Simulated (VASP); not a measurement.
Wanted: the native input for a VASP 6.6.1 run.

| Item | Value |
| --- | --- |
| Task | single point |
| Functional | PBE |
| Potentials or basis | VASP PAW PBE potentials, release 64 (Ca_sv, As) |
| Cutoff | 520 eV |
| k mesh | 6 × 4 × 4 |
| Occupations | gaussian, width 0.1 eV |
| Spin | no spin polarisation |
| Dipole correction | no |
| Further INCAR settings | ALGO = Normal; EDIFF = 1e-06; NBANDS = 17 |

The structure of CaAs2 lies in POSCAR:

```
CaAs2
1.0
    2.6663556500      0.0000000000      0.0000000000
    0.0000000000      3.8597812200      0.0000000000
    0.0000000000      0.0000000000      5.3327113000
Ca As
1 2
Direct
    0.0000000000      0.5000000000      0.5000000000
    0.5000000000      0.0000000000      0.7500000000
    0.5000000000      0.0000000000      0.2500000000
```

The input as run:

INCAR

```
  PREC = Accurate
  ENCUT = 520
  EDIFF = 1E-6
  ISMEAR = 0
  SIGMA = 0.1
  LREAL = F
  LASPH = T
  NELM = 80
  ALGO = Normal
  ISIF = 2
  LWAVE = F
  LCHARG = F
  GGA = PE
  NBANDS = 17
```

KPOINTS

```
regular mesh
0
Gamma
  6 4 4
```

Potentials or basis: VASP PAW PBE potentials, release 64 (Ca_sv, As).

The run is started by

```bash
$ cat potpaw_PBE.64/Ca_sv/POTCAR potpaw_PBE.64/As/POTCAR > POTCAR
$ mpirun -np 1 vasp_std > vasp.out
```

Results of the run:

```yaml
Pressure: 33.4 GPa
Largest_force: 3.008 eV/Å
Band_gap_on_the_k_mesh: zero (bands 10 and 11 overlap by 3.14 eV)
```

Caveat: the k points lie up to 0.41 Å⁻¹ apart, too coarse for converged energies and pressures of a metal; forces of over 1 eV/Å act on the atoms, so gaps and moduli don't describe the material at rest.

It took 38 s on 1 thread of Intel(R) Xeon(R) Platinum 8375C CPU @ 2.90GHz (Ice Lake), on a shared host, peak memory 0.18 GiB.
